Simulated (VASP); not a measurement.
# NbSi (Pm-3m) in VASP: a series of runs, part 2 of 3

VASP 6.6.1. Earlier steps stand in the parts before.

**3. Single point, PBEsol-based screened hybrid with 25 % exact exchange**

This run uses another cell than the first one, of 15.72 Å³/atom.

POSCAR

```
NbSi
1.0
    3.1564400000      0.0000000000      0.0000000000
    0.0000000000      3.1564400000      0.0000000000
    0.0000000000      0.0000000000      3.1564400000
Nb Si
1 1
Direct
    0.0000000000      0.0000000000      0.0000000000
    0.5000000000      0.5000000000      0.5000000000
```

INCAR.step1

```
SYSTEM = NbSi
ALGO = Normal
EDIFF = 1E-5
ENCUT = 400
GGA = PE
GGA_COMPAT = .False.
ISIF = 2
ISMEAR = -1
LASPH = .True.
LCHARG = .False.
LREAL = .False.
LWAVE = .True.
NBANDS = 16
NELM = 120
PREC = Accurate
SIGMA = 0.05
```

INCAR.step2

```
SYSTEM = NbSi
AEXX = 0.25
ALGO = Normal
EDIFF = 1E-6
ENCUT = 400
GGA = PS
GGA_COMPAT = .False.
HFSCREEN = 0.207
ISIF = 2
ISMEAR = -1
ISTART = 1
LASPH = .True.
LCHARG = .False.
LHFCALC = .True.
LREAL = .False.
LWAVE = .False.
NBANDS = 16
NELM = 120
PREC = Accurate
PRECFOCK = Normal
SIGMA = 0.05
```

KPOINTS

```
k-points
0
Gamma
  4 4 4
  0 0 0
```

Potentials or basis: VASP PAW PBE potentials, release 64 (Nb_sv, Si).

On the command line:

```console
$ cat potpaw_PBE.64/Nb_sv/POTCAR potpaw_PBE.64/Si/POTCAR > POTCAR
$ cp INCAR.step1 INCAR
$ mpirun -np 1 vasp_std > vasp.out
$ cp INCAR.step2 INCAR
$ mpirun -np 1 vasp_std > vasp.out
```

OUTCAR:

```text
SYSTEM = NbSi
   AEXX = 0.25
   EDIFF = 1E-6
   ENCUT = 400
   GGA = PS
   HFSCREEN = 0.207
   ISIF = 2
   ISMEAR = -1
   ISTART = 1
   LASPH = .True.
   LHFCALC = .True.
   LREAL = .False.
   NELM = 120
   PREC = Accurate
   PRECFOCK = Normal

 ion  position               nearest neighbor table
   1  0.000  0.000  0.000-   2 2.73   2 2.73   2 2.73   2 2.73   2 2.73   2 2.73   2 2.73   2 2.73

   2  0.500  0.500  0.500-   1 2.73   1 2.73   1 2.73   1 2.73   1 2.73   1 2.73   1 2.73   1 2.73

  LATTYP: Found a simple cubic cell.
 ALAT       =     3.1564400000

  Lattice vectors:

 A1 = (   3.1564400000,   0.0000000000,   0.0000000000)
 A2 = (   0.0000000000,   3.1564400000,   0.0000000000)
 A3 = (   0.0000000000,   0.0000000000,   3.1564400000)

Analysis of symmetry for initial positions (statically):
=====================================================================
 Subroutine PRICEL returns:
 Original cell was already a primitive cell.

 Routine SETGRP: Setting up the symmetry group for a
 simple cubic supercell.

 Subroutine GETGRP returns: Found 48 space group operations
 (whereof 48 operations were pure point group operations)
 out of a pool of 48 trial point group operations.

The static configuration has the point symmetry O_h .

Analysis of symmetry for dynamics (positions and initial velocities):
=====================================================================
 Subroutine PRICEL returns:
 Original cell was already a primitive cell.

 Routine SETGRP: Setting up the symmetry group for a
 simple cubic supercell.

 Subroutine GETGRP returns: Found 48 space group operations
 (whereof 48 operations were pure point group operations)
 out of a pool of 48 trial point group operations.

The dynamic configuration has the point symmetry O_h .

[... 106 lines left out ...]
  Thomas-Fermi vector in A             =   2.462450
   LORBIT       =      0    0 simple, 1 ext, 2 COOP (PROOUT), +10 PAW based schemes
   GGA     = PS    functional components
   LHFCALC =     T    Hartree Fock is set to
   PRECFOCK=normal    Normal, Fast or Accurate (Low or Medium for compatibility)
   ENCUT4O =  -1.0   cutoff for four orbital integrals eV
   NKREDX  =     1    reduce k-point grid by
   NKREDY  =     1    reduce k-point grid by
   NKREDZ  =     1    reduce k-point grid by
   AEXX    =    0.2500 exact exchange contribution
   HFSCREEN=    0.2070 screening length (either q_TF or 0.3 A-1)
   HFSCREENC=   0.2070 screening length for correlation (either q_TF or 0.3 A-1)
   ENCUTFOCK=  -1.0 apply spherical cutoff to Coloumb kernel
   IVDW    =     0    specifies the selected vdW correction
   LEPSILON=     F    determine dielectric tensor
   LRPA    =     F    only Hartree local field effects (RPA)
 non-spin polarized calculation
  energy-cutoff  :      400.00
  volume of cell :       31.45
 maximum number of plane-waves:       587
 NGX is ok and might be reduce to    24

 number of electron      17.0000003 magnetization

 Free energy of the ion-electron system (eV)
  ---------------------------------------------------
  ext. energy  EPLUGINS =         0.00000000
  ---------------------------------------------------
  free energy    TOTEN  =       -18.98115012 eV

  energy without entropy =      -18.95672805  energy(sigma->0) =      -18.96893909

 E-fermi :  11.0840     XC(G=0):  -9.9412

 val. band max:       10.9328261274   @ k =   0.2500   0.0000   0.0000
 cond. band min:      11.0965148387   @ k =   0.2500   0.2500   0.0000
 fundamental gap:      0.1636887112
 Fermi energy:        11.0840355436

 k-point     1 :       0.0000    0.0000    0.0000
  band No.  band energies     occupation
      1     -47.4279      2.00000
      2     -21.9368      2.00000
      3     -21.9368      2.00000
      4     -21.9368      2.00000
      5      -1.5379      2.00000
      6       7.8586      2.00000
[... 167 lines left out ...]
      3     -22.2891      2.00000
      4     -22.2891      2.00000
      5       5.2374      2.00000
      6       5.2374      2.00000
[... 8 lines left out ...]
     15      20.3513      0.00000
     16      20.3513      0.00000

------------------------ aborting loop because EDIFF is reached ----------------------------------------

  FORCE on cell =-STRESS in cart. coord.  units (eV):
  Direction    XX          YY          ZZ          XY          YZ          ZX
  --------------------------------------------------------------------------------------
  -------------------------------------------------------------------------------------
  Total       -0.9495082     -0.9495082     -0.9495082     -0.0000000     -0.0000000     -0.0000000
  in kB      -48.3745221    -48.3745221    -48.3745221     -0.0000000     -0.0000000     -0.0000000
  external PRESSURE =     -48.3745221 kB  Pullay stress =       0.0000000 kB

 VOLUME and BASIS-vectors are now :
 -----------------------------------------------------------------------------
  energy-cutoff  :      400.00
  volume of cell :       31.45
      direct lattice vectors                 reciprocal lattice vectors
     3.156440000  0.000000000  0.000000000     0.316812612  0.000000000  0.000000000
     0.000000000  3.156440000  0.000000000     0.000000000  0.316812612  0.000000000
     0.000000000  0.000000000  3.156440000     0.000000000  0.000000000  0.316812612

 POSITION                                       TOTAL-FORCE (eV/Angst)
 -----------------------------------------------------------------------------------
      0.00000      0.00000      0.00000         0.000000      0.000000      0.000000
      1.57822      1.57822      1.57822         0.000000      0.000000      0.000000
 -----------------------------------------------------------------------------------
    total drift:                                0.000002      0.000002      0.000001

  FREE ENERGIE OF THE ION-ELECTRON SYSTEM (eV)
  ---------------------------------------------------
  free  energy   TOTEN  =       -18.9811501224 eV

  energy  without entropy=      -18.9567280493  energy(sigma->0) =      -18.96893909
```

OSZICAR.step1:

```text
N       E                     dE             d eps       ncg     rms          rms(c)
DAV:   1     0.956757958043E+02    0.95676E+02   -0.71658E+03   328   0.827E+02
DAV:   2    -0.126375292660E+02   -0.10831E+03   -0.10356E+03   432   0.290E+02
DAV:   3    -0.165621944940E+02   -0.39247E+01   -0.38776E+01   456   0.456E+01
DAV:   4    -0.167221375482E+02   -0.15994E+00   -0.15953E+00   448   0.890E+00
DAV:   5    -0.167259120560E+02   -0.37745E-02   -0.37744E-02   488   0.128E+00    0.841E+00
DAV:   6    -0.158456658056E+02    0.88025E+00   -0.28326E+00   496   0.140E+01    0.276E+00
DAV:   7    -0.158126045041E+02    0.33061E-01   -0.13951E-01   400   0.288E+00    0.180E+00
DAV:   8    -0.158041307007E+02    0.84738E-02   -0.28228E-02   424   0.126E+00    0.290E-01
DAV:   9    -0.158042028529E+02   -0.72152E-04   -0.30471E-03   464   0.339E-01    0.192E-01
DAV:  10    -0.158042906133E+02   -0.87760E-04   -0.55246E-04   400   0.238E-01    0.384E-02
DAV:  11    -0.158042659456E+02    0.24668E-04   -0.40164E-05   400   0.612E-02    0.258E-02
DAV:  12    -0.158042662151E+02   -0.26948E-06   -0.20095E-06   264   0.175E-02
   1 F= -.15804266E+02 E0= -.15783786E+02  d E =-.409610E-01
```

Wall time 4.4 min (1 thread of Intel Xeon 8259CL, shared host); peak memory 0.24 GiB.

Results:

* Free energy: -18.9812 eV
* Pressure: -4.8 GPa
* Band gap on the k mesh: zero (an odd number of electrons rules out a gap without spin polarisation)

Levels at points of the mesh, in eV from the Fermi level:
```csv
k point,band 4,band 5,band 6,band 7,band 8,band 9,band 10,band 11,band 12,band 13
"(0.00, 0.00, 0.00)",-33.02,-12.62,-3.23,-3.23,2.68,2.68,2.68,2.73,2.73,2.73
"(0.50, 0.00, 0.00)",-32.97,-9.15,-7.31,-1.99,-1.29,-1.29,3.36,4.81,5.84,9.79
"(0.50, 0.50, 0.00)",-32.92,-9.16,-3.48,-3.48,-2.70,0.60,0.60,4.75,5.20,5.29
"(0.50, 0.50, 0.50)",-33.37,-5.85,-5.85,-5.85,-4.43,4.14,4.14,4.14,4.85,4.85
```

Caveat: the k points lie up to 0.50 Å⁻¹ apart, too coarse for converged energies and pressures of a metal; the PAW data sets were made with another functional, which shifts forces and pressure a little; an odd number of electrons without spin polarisation forces a metal; a magnetic or distorted state may lie lower.

**4. Single point, r2SCAN0**

This run uses another cell than the first one, of 15.72 Å³/atom.

POSCAR is that of step 3.

INCAR.step1

```
PREC = Accurate
ENCUT = 440
EDIFF = 1E-5
ISMEAR = -1
SIGMA = 0.05
LREAL = F
LASPH = T
NELM = 120
ALGO = Normal
ISIF = 2
LWAVE = T
LCHARG = F
NBANDS = 16
GGA = PE
GGA_COMPAT = F
```

INCAR.step2

```
PREC = Accurate
ENCUT = 440
EDIFF = 1E-6
ISMEAR = -1
SIGMA = 0.05
LREAL = F
LASPH = T
NELM = 120
ALGO = Normal
ISIF = 2
LWAVE = F
LCHARG = F
METAGGA = R2SCAN
LHFCALC = T
AEXX = 0.25
LMIXTAU = T
PRECFOCK = Normal
NBANDS = 16
ISTART = 1
GGA_COMPAT = F
```

KPOINTS

```
regular mesh
0
Gamma
  4 4 4
```

On the command line:

```console
$ cat potpaw_PBE.64/Nb_sv/POTCAR potpaw_PBE.64/Si/POTCAR > POTCAR
$ cp INCAR.step1 INCAR
$ mpirun -np 1 vasp_std > vasp.out
$ cp INCAR.step2 INCAR
$ mpirun -np 1 vasp_std > vasp.out
```

Run time: 10 min. Hardware: 1 thread of Intel Xeon 8259CL, shared host; peak memory 0.16 GiB.

It converged, with:

```yaml
Free_energy: -33.4696 eV
Pressure: -3.1 GPa
Band_gap_on_the_k_mesh: zero (an odd number of electrons rules out a gap without spin polarisation)
```

Levels at points of the mesh, in eV from the Fermi level:
| k point | band 6 | band 7 | band 8 | band 9 | band 10 | band 11 |
| --- | --- | --- | --- | --- | --- | --- |
| (0.00, 0.00, 0.00) | -3.81 | -3.81 | 3.09 | 3.09 | 3.09 | 3.20 |
| (0.50, 0.00, 0.00) | -8.07 | -2.52 | -1.71 | -1.71 | 3.90 | 5.32 |
| (0.50, 0.50, 0.00) | -4.12 | -4.12 | -3.25 | 0.99 | 0.99 | 5.25 |
| (0.50, 0.50, 0.50) | -6.50 | -6.50 | -4.86 | 4.52 | 4.52 | 4.52 |

Caveat: the k points lie up to 0.50 Å⁻¹ apart, too coarse for converged energies and pressures of a metal; the PAW data sets were made with another functional, which shifts forces and pressure a little; an odd number of electrons without spin polarisation forces a metal; a magnetic or distorted state may lie lower.

[end of part 2 of 3]

The gap in the log of VASP goes by the Fermi energy; the results here count the filled bands.